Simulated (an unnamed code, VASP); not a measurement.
## One calculation of InP, two programs

The input INCAR:

```
SYSTEM = InP
  PREC = Accurate
  ENCUT = 500
  EDIFF = 1E-6
  ISMEAR = 0
  SIGMA = 0.02
  LREAL = .False.
  LASPH = .True.
  NELM = 120
  ALGO = Normal
  ISIF = 2
  LWAVE = .False.
  LCHARG = .False.
  GGA = PE
  NBANDS = 26
  GGA_COMPAT = .False.
```

The input KPOINTS:

```
Automatic mesh
0
Gamma
  8 6 8
  0 0 0
```

The input POSCAR:

```
InP
1.0
    4.1340644896      0.0000000000      0.0000000000
    0.0000000000      5.8464501267      0.0000000000
    0.0000000000      0.0000000000      4.2709898538
In P
2 2
Direct
    0.0000000000     -0.0028286073      0.0000000000
    0.5000000000      0.4971713927      0.5000000000
    0.5000000000      0.2528286073      0.0000000000
    1.0000000000      0.7528286073      0.5000000000
```

Input for the unnamed code:

```yaml
crystal:
  lattice:
    - [4.1340644896, 0.0, 0.0]
    - [0.0, 5.8464501267, 0.0]
    - [0.0, 0.0, 4.2709898538]
  atoms:
    - { symbol: In, position: [0.0, -0.0028286073, 0.0] }
    - { symbol: P, position: [0.5, 0.2528286073, 0.0] }
    - { symbol: In, position: [0.5, 0.4971713927, 0.5] }
    - { symbol: P, position: [1.0, 0.7528286073, 0.5] }
basis:
  ecutwfc: 420
kpoints:
  mp_grid: { grid: [8, 6, 8] }
  band_path:
    path:
      - [[0.0, 0.0, 0.0], [0.0, 1.0, 0.0], [-0.25, 1.0, 0.0]]
      - [[-0.75, 0.0, 0.0], [0.0, 0.0, 0.0], [0.0, 0.0, 0.76683487]]
      - [[0.0, 1.0, 0.23316513], [0.0, 1.0, 0.0]]
      - [[0.0, 0.0, 0.0], [-0.5, 0.5, 0.0], [-0.5, 0.5, 0.5], [0.0, 0.5, 0.5], [0.0, 0.0, 0.0], [-0.5, 0.0, 0.5], [-0.5, 0.5, 0.5]]
    npoints: 10
hamiltonian:
  xc: pbe
  pseudopotentials: { kind: paw, paw: { folder: soft_1 } }
scf:
  occupations: { method: gaussian, width: 0.02 }
  n_extra_bands: 8
output:
  forces: true
  stress: true
  eigenvalues: true
  write_density: true
  write_potential: true
  elf: true
  volumetric_format: npy
```

Alike in both runs: task single point; functional PBE; k mesh 8 × 6 × 8; occupations gaussian, width 0.02 eV; no spin polarisation.

|  | VASP | unnamed code |
| --- | --- | --- |
| version | VASP 6.6.1 | unnamed code |
| potentials or method | VASP PAW PBE potentials, release 64 (In_d, P), cutoff 500 eV | scalar-relativistic, plane waves, PAW |
| valence electrons in the cell | 36 | 36 |

```csv
,VASP,unnamed code,unnamed code less VASP
gap on the k mesh at the Fermi level (eV),0.48,0.48,+0.003
least direct gap on the mesh (eV),0.48,0.48,+0.003
pressure (GPa),1.5,1.6,+0.08
```

Time and hardware:

|  | unnamed code | VASP |
| --- | --- | --- |
| wall time | 6.2 s | not given |
| run on | 4 threads | 1 core |
| processor | Intel Xeon 6975P-C (Granite Rapids) | AMD EPYC 7R13 |
| launch command | `dft run input.yaml --threads 4 --pin off --max-ram 10240MiB --backend cpu --events-out ev --progress --plain --runs-dir out` | `mpirun -np 1 vasp_std > vasp.out` |

Each run was timed once on a shared host, so it is rough. A run may also have computed things that aren't shown. The unnamed code was a development build. These times show the scale of the cost.
